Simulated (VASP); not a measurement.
# Cu2O (Pn-3m) in VASP: further runs, part 2 of 2

VASP 6.6.1. Earlier steps stand in the parts before.

**3. Single point, r2SCAN+rVV10**

This run uses another cell than the first one, of 12.63 Å³/atom.

The input, POSCAR:

```
Cu2O
1.0
    4.2314085345      0.0000000000      0.0000000000
    0.0000000000      4.2314085345      0.0000000000
    0.0000000000      0.0000000000      4.2314085345
Cu O
4 2
Direct
    0.7500000000      0.2500000000      0.7500000000
    0.7500000000      0.7500000000      0.2500000000
    0.2500000000      0.7500000000      0.7500000000
    0.2500000000      0.2500000000      0.2500000000
    0.5000000000      0.5000000000      0.5000000000
    0.0000000000      0.0000000000      0.0000000000
```

The input, INCAR.step1:

```
PREC = Accurate
ENCUT = 660
ISMEAR = -1
SIGMA = 0.05
LREAL = F
LASPH = T
NELM = 120
NBANDS = 37
GGA = PE
ALGO = Normal
EDIFF = 1E-5
LWAVE = T
LCHARG = F
GGA_COMPAT = F
```

The input, INCAR.step2:

```
PREC = Accurate
ENCUT = 660
EDIFF = 1E-6
ISMEAR = -1
SIGMA = 0.05
LREAL = F
LASPH = T
NELM = 120
ALGO = Normal
ISIF = 2
LWAVE = F
LCHARG = F
METAGGA = R2SCAN
LMIXTAU = T
LUSE_VDW = T
IVDW_NL = 2
BPARAM = 11.95
CPARAM = 0.0093
NBANDS = 37
ISTART = 1
GGA_COMPAT = F
```

The input, KPOINTS:

```
regular mesh
0
Gamma
  6 6 6
```

Potentials or basis: VASP PAW PBE potentials, release 64 (Cu, O).

The run is started by

```
> cat potpaw_PBE.64/Cu/POTCAR potpaw_PBE.64/O/POTCAR > POTCAR
> cp INCAR.step1 INCAR
> mpirun -np 1 vasp_std > vasp.out
> cp INCAR.step2 INCAR
> mpirun -np 1 vasp_std > vasp.out
```

Wall time 8.7 min (1 thread of AMD EPYC 7R13, shared host); peak memory 0.42 GiB.

The run converged. Its results:

* Free energy: -56.5640 eV
* Pressure: 0.8 GPa
* Band gap on the k mesh: 0.80 eV

Levels at points of the mesh, in eV from the valence-band top:
```
           k point  band 24  band 25  band 26  band 27  band 28  band 29  band 30  band 31  band 32  band 33
(0.00, 0.00, 0.00)    -1.69    -1.69     0.00     0.00     0.00     0.80     1.41     1.41     8.57     8.57
(0.50, 0.00, 0.00)    -1.82    -1.32    -1.32    -0.39    -0.39     2.56     2.56     4.50     4.50     8.00
(0.50, 0.50, 0.00)    -1.60    -1.33    -1.33    -0.68    -0.68     2.19     2.19     4.19     4.19     7.27
(0.50, 0.50, 0.50)    -1.75    -0.95    -0.61    -0.61    -0.61     2.68     2.68     2.68     5.32     5.32
```

Caveat: the PAW data sets were made with another functional, which shifts forces and pressure a little.

**4. Single point, r2SCAN+rVV10**

This run uses another cell than the first one, of 12.88 Å³/atom.

POSCAR, as its differences from that of step 3:

```diff
@@ -2,5 +2,5 @@
 1.0
-    4.2314085345      0.0000000000      0.0000000000
-    0.0000000000      4.2314085345      0.0000000000
-    0.0000000000      0.0000000000      4.2314085345
+    4.2600000000      0.0000000000      0.0000000000
+    0.0000000000      4.2600000000      0.0000000000
+    0.0000000000      0.0000000000      4.2600000000
 Cu O
```

The input, INCAR.step1:

```
  PREC = Accurate
  ENCUT = 660
  ISMEAR = -1
  SIGMA = 0.05
  LREAL = F
  LASPH = T
  NELM = 120
  NBANDS = 37
  GGA = PE
  ALGO = Normal
  EDIFF = 1E-5
  LWAVE = T
  LCHARG = F
  GGA_COMPAT = F
```

The input, INCAR.step2:

```
  PREC = Accurate
  ENCUT = 660
  EDIFF = 1E-6
  ISMEAR = -1
  SIGMA = 0.05
  LREAL = F
  LASPH = T
  NELM = 120
  ALGO = Normal
  ISIF = 2
  LWAVE = F
  LCHARG = T
  METAGGA = R2SCAN
  LMIXTAU = T
  LUSE_VDW = T
  IVDW_NL = 2
  BPARAM = 11.95
  CPARAM = 0.0093
  LELF = T
  LVHAR = T
  NBANDS = 37
  ISTART = 1
  GGA_COMPAT = F
```

KPOINTS is that of step 3.

The run is started by

```
> cat potpaw_PBE.64/Cu/POTCAR potpaw_PBE.64/O/POTCAR > POTCAR
> cp INCAR.step1 INCAR
> mpirun -np 1 vasp_std > vasp.out
> cp INCAR.step2 INCAR
> mpirun -np 1 vasp_std > vasp.out
```

Run time: 8.8 min. Hardware: 1 thread of AMD EPYC 7R13, shared host; peak memory 0.42 GiB.

It converged, with:

- Free energy: -56.5623 eV
- Pressure: -1.8 GPa
- Band gap on the k mesh: 0.75 eV

Levels at points of the mesh, in eV from the valence-band top:
```
           k point  band 25  band 26  band 27  band 28  band 29  band 30  band 31  band 32
(0.00, 0.00, 0.00)    -1.65     0.00     0.00     0.00     0.75     1.48     1.48     8.44
(0.50, 0.00, 0.00)    -1.28    -1.28    -0.38    -0.38     2.51     2.51     4.51     4.51
(0.50, 0.50, 0.00)    -1.29    -1.29    -0.65    -0.65     2.18     2.18     4.15     4.15
(0.50, 0.50, 0.50)    -0.93    -0.59    -0.59    -0.59     2.71     2.71     2.71     5.25
```

Caveat: semilocal functionals underestimate gaps, and a narrow one can read as zero; the PAW data sets were made with another functional, which shifts forces and pressure a little.

**5. Single point, r2SCAN+rVV10**

This run uses another cell than the first one, of 13.14 Å³/atom.

POSCAR, as its differences from that of step 4:

```diff
@@ -2,5 +2,5 @@
 1.0
-    4.2600000000      0.0000000000      0.0000000000
-    0.0000000000      4.2600000000      0.0000000000
-    0.0000000000      0.0000000000      4.2600000000
+    4.2882127427      0.0000000000      0.0000000000
+    0.0000000000      4.2882127427      0.0000000000
+    0.0000000000      0.0000000000      4.2882127427
 Cu O
```

The input, INCAR.step1:

```
SYSTEM = Cu2O
ALGO = Normal
EDIFF = 1E-5
ENCUT = 660
GGA = PE
GGA_COMPAT = .FALSE.
ISMEAR = -1
LASPH = .TRUE.
LCHARG = .FALSE.
LREAL = .FALSE.
LWAVE = .TRUE.
NBANDS = 37
NELM = 120
PREC = Accurate
SIGMA = 0.05
```

The input, INCAR.step2:

```
SYSTEM = Cu2O
ALGO = Normal
BPARAM = 11.95
CPARAM = 0.0093
EDIFF = 1E-6
ENCUT = 660
GGA_COMPAT = .FALSE.
ISIF = 2
ISMEAR = -1
ISTART = 1
IVDW_NL = 2
LASPH = .TRUE.
LCHARG = .FALSE.
LMIXTAU = .TRUE.
LREAL = .FALSE.
LUSE_VDW = .TRUE.
LWAVE = .FALSE.
METAGGA = R2SCAN
NBANDS = 37
NELM = 120
PREC = Accurate
SIGMA = 0.05
```

The input, KPOINTS:

```
k-points
0
G
  6 6 6
  0 0 0
```

The run is started by

```
> cat potpaw_PBE.64/Cu/POTCAR potpaw_PBE.64/O/POTCAR > POTCAR
> cp INCAR.step1 INCAR
> mpirun -np 1 vasp_std > vasp.out
> cp INCAR.step2 INCAR
> mpirun -np 1 vasp_std > vasp.out
```

It took 7.5 min on 1 thread of AMD EPYC 7R13, shared host; peak memory 0.43 GiB.

The run converged. Its results:

* Free energy: -56.5363 eV
* Pressure: -4.2 GPa
* Band gap on the k mesh: 0.71 eV

Levels at points of the mesh, in eV from the valence-band top:
```csv
k point,band 24,band 25,band 26,band 27,band 28,band 29,band 30,band 31,band 32,band 33
"(0.00, 0.00, 0.00)",-1.60,-1.60,0.00,0.00,0.00,0.71,1.55,1.55,8.32,8.32
"(0.50, 0.00, 0.00)",-1.71,-1.24,-1.24,-0.37,-0.37,2.46,2.46,4.51,4.51,7.78
"(0.50, 0.50, 0.00)",-1.51,-1.26,-1.26,-0.64,-0.64,2.17,2.17,4.11,4.11,7.15
"(0.50, 0.50, 0.50)",-1.65,-0.92,-0.58,-0.58,-0.58,2.74,2.74,2.74,5.18,5.18
```

Caveat: the cell stands under tension; semilocal functionals underestimate gaps, and a narrow one can read as zero; the PAW data sets were made with another functional, which shifts forces and pressure a little. A k mesh can miss the band edges.

**6. Single point, r2SCAN+rVV10**

This run uses another cell than the first one, of 13.40 Å³/atom.

POSCAR, as its differences from that of step 5:

```diff
@@ -2,5 +2,5 @@
 1.0
-    4.2882127427      0.0000000000      0.0000000000
-    0.0000000000      4.2882127427      0.0000000000
-    0.0000000000      0.0000000000      4.2882127427
+    4.3160590603      0.0000000000      0.0000000000
+    0.0000000000      4.3160590603      0.0000000000
+    0.0000000000      0.0000000000      4.3160590603
 Cu O
```

The input, INCAR.step1:

```
SYSTEM = Cu2O
ALGO     = Normal         ! electronic algorithm
EDIFF    = 1E-5           ! SCF threshold, eV
ENCUT    = 660            ! plane-wave cutoff, eV
GGA      = PE             ! functional
GGA_COMPAT= .FALSE.      
ISMEAR   = -1             ! smearing method
LASPH    = .TRUE.         ! aspherical terms in the spheres
LCHARG   = .FALSE.        ! write CHGCAR
LREAL    = .FALSE.        ! projectors in reciprocal space
LWAVE    = .TRUE.         ! write WAVECAR
NBANDS   = 37             ! bands
NELM     = 120            ! most SCF steps
PREC     = Accurate       ! precision mode
SIGMA    = 0.05           ! smearing width, eV
```

The input, INCAR.step2:

```
SYSTEM = Cu2O
ALGO     = Normal         ! electronic algorithm
BPARAM   = 11.95        
CPARAM   = 0.0093       
EDIFF    = 1E-6           ! SCF threshold, eV
ENCUT    = 660            ! plane-wave cutoff, eV
GGA_COMPAT= .FALSE.      
ISIF     = 2              ! what is computed and relaxed
ISMEAR   = -1             ! smearing method
ISTART   = 1            
IVDW_NL  = 2            
LASPH    = .TRUE.         ! aspherical terms in the spheres
LCHARG   = .FALSE.        ! write CHGCAR
LMIXTAU  = .TRUE.       
LREAL    = .FALSE.        ! projectors in reciprocal space
LUSE_VDW = .TRUE.       
LWAVE    = .FALSE.        ! write WAVECAR
METAGGA  = R2SCAN         ! meta-GGA
NBANDS   = 37             ! bands
NELM     = 120            ! most SCF steps
PREC     = Accurate       ! precision mode
SIGMA    = 0.05           ! smearing width, eV
```

KPOINTS is that of step 5.

Potentials or basis: VASP PAW PBE potentials, release 64 (Cu, O).

The run is started by

```
> cat potpaw_PBE.64/Cu/POTCAR potpaw_PBE.64/O/POTCAR > POTCAR
> cp INCAR.step1 INCAR
> mpirun -np 1 vasp_std > vasp.out
> cp INCAR.step2 INCAR
> mpirun -np 1 vasp_std > vasp.out
```

Wall time 7.4 min (1 thread of AMD EPYC 7R13, shared host); peak memory 0.43 GiB.

The run converged. Its results:

* Free energy: -56.4890 eV
* Pressure: -6.2 GPa
* Band gap on the k mesh: 0.67 eV

Levels at points of the mesh, in eV from the valence-band top:
| k point | band 26 | band 27 | band 28 | band 29 | band 30 | band 31 |
| --- | --- | --- | --- | --- | --- | --- |
| (0.00, 0.00, 0.00) | 0.00 | 0.00 | 0.00 | 0.67 | 1.61 | 1.61 |
| (0.50, 0.00, 0.00) | -1.21 | -0.35 | -0.35 | 2.42 | 2.42 | 4.52 |
| (0.50, 0.50, 0.00) | -1.22 | -0.62 | -0.62 | 2.16 | 2.16 | 4.07 |
| (0.50, 0.50, 0.50) | -0.56 | -0.56 | -0.56 | 2.77 | 2.77 | 2.77 |

Caveat: the cell stands under tension; semilocal functionals underestimate gaps, and a narrow one can read as zero; the PAW data sets were made with another functional, which shifts forces and pressure a little. r2SCAN opens gaps a little over a GGA but as a rule still falls short of measured ones.

**7. Overview**

```tsv
cell	gap on the mesh (eV)	pressure (GPa)
a = 4.202 Å, 6 atoms	0.85	3.8
a = 4.231 Å, 6 atoms	0.80	0.8
a = 4.260 Å, 6 atoms	0.75	-1.8
a = 4.288 Å, 6 atoms	0.71	-4.2
a = 4.316 Å, 6 atoms	0.67	-6.2
```

Alike in all rows: task single point; level r2SCAN+rVV10; potentials or basis VASP PAW PBE potentials, release 64 (Cu, O); no spin polarisation; k mesh 6 × 6 × 6; cutoff (eV) 660; smearing fermi-dirac 0.05 eV.

Caveats: the PAW data sets were made with another functional, which shifts forces and pressure a little; semilocal functionals underestimate gaps, and a narrow one can read as zero (at least some runs); the cell stands under tension (at least some runs); the cell stands under pressure (at least some runs).

Absolute energies hang on the potentials; compare differences alone.

**8. Against experiment**

Step 3. Measured gap of Cu2O: 2.17 eV (direct; quoted in “Importance of surface oxygen vacancies for ultrafast hot carrier relaxation and transport in Cu2O”, 2021, arxiv:2103.03167). This calculation gives 0.80 eV (-1.37 eV). So large a miss can be the level of theory's own, or it may mean another phase, state or a wrong row. The value is that of r2SCAN+rVV10 on a finite k mesh, which can miss the band edges, without temperature or zero-point motion.
